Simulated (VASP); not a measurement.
Here is a VASP 6.6.1 calculation.

INCAR

```
  PREC = Accurate
  ENCUT = 600
  EDIFF = 1E-8
  ISMEAR = 0
  SIGMA = 0.01
  LREAL = F
  LASPH = T
  NELM = 120
  ALGO = Normal
  ISIF = 3
  LWAVE = F
  LCHARG = F
  GGA = PS
  NBANDS = 11
  IBRION = 6
  NFREE = 2
  POTIM = 0.015
  NSW = 1
  GGA_COMPAT = F
```

KPOINTS

```
Automatic mesh
0
Gamma
  18 18 18
```

File POSCAR:

```
C
1.0
    1.2220792398      0.7055677781      3.0076198633
   -1.2220792398      0.7055677781      3.0076198633
    0.0000000000     -1.4111355561      3.0076198633
C
2
Direct
    0.1664663691      0.1664663691      0.1664663691
    0.8335336309      0.8335336309      0.8335336309
```

Potentials or basis: VASP PAW PBE potentials, release 64 (C).

Launch:

```bash
$ cat potpaw_PBE.64/C/POTCAR > POTCAR
$ mpirun -np 1 vasp_std > vasp.out
```

Problem. What does it give for the Voigt bulk modulus?

Solution. 339 GPa.

Problem. Predict the highest phonon frequency at Γ.

Solution. 1619 cm⁻¹.

Elastic tensor in Voigt notation (GPa, in the Cartesian axes of the cell as first typed):
```
1231  246    0    4    0    0
 246 1231    0   -4    0    0
   0    0   99    0    0    0
   4   -4    0   12    0    0
   0    0    0    0   12    4
   0    0    0    0    4  493
```

Pressure term: the pressures along x, y and z are 8.6, 8.6 and 7.6 GPa, from OUTCAR's first "in kB" line. With IBRION = 6, VASP's tables follow a convention in which the nine constants of the upper-left block (C11, C12, …, C33) lack the cell's pressure, while stability, moduli and sound speeds follow from the slopes of stress against strain, which include it. So each of those nine had the mean of the pressures along its two axes added, and the others, such as C44, are unchanged. For a stress that isn't hydrostatic this is approximate, and the constants may still be off by about 0.99 GPa. That makes C11 1231 GPa in place of 1222, and the Voigt bulk modulus 339 GPa in place of 331.

Caveat: the cell is under stress, which shifts elastic constants; this functional lacks dispersion, which binds layers or chains, so the pressure and a relaxed spacing across them are unreliable; the PAW data sets were made with another functional, which shifts forces and pressure a little.

The PBEsol elastic-constant run behind this (2 atoms in its input) needed 46 min (wall time) on one MPI rank of Intel Xeon Platinum 8488C (Sapphire Rapids). The host was shared with other jobs.
